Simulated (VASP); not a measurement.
Runs of VASP 6.6.1 on Bi. The structure is that of space group R-3m (No. 166), or close to it. The cells are those of the table. 

```tsv
task	level	cell	cutoff (eV)	gap on the mesh (eV)	pressure (GPa)	largest force (eV/Å)
single point	r2SCAN	a = 4.808 Å, angles 57.2°, 2 atoms	550	none	-1.0	0.16
electric field gradients	PBE	a = 4.746 Å, angles 57.2°, 2 atoms	520	none	1.7	0.20
single point	PBE	a = 4.746 Å, angles 57.2°, 2 atoms	520	none	1.7	0.20
electric field gradients	r2SCAN	a = 4.746 Å, angles 57.2°, 2 atoms	440	none	(a)	0.02
```

Alike in all rows: potentials or basis VASP PAW PBE potentials, release 64 (Bi_d); no spin polarisation; k mesh 11 × 11 × 11; smearing fermi-dirac 0.03 eV.

Problem. Estimate the missing entries.

Solution. (a) 0.9.

Caveats: spin-orbit coupling is left out, which moves the levels of the heavy elements; the PAW data sets were made with another functional, which shifts forces and pressure a little (at least some runs).

A k mesh can miss the band edges, and the runs leave out spin-orbit coupling on Bi.

A gap of «none» marks levels without a gap at the run's occupations.

Cost: 4 timed runs behind this (inputs of 2 atoms) needed 2.4 to 22 min of wall time each, on one MPI rank of Intel Xeon Platinum 8488C (Sapphire Rapids) or virtual AMD Turin. Of these: PBE single point, 2.4 min; r2SCAN single point, 22 min. Each time covers all that its run computed. The hosts were shared with other jobs, which can slow a run.
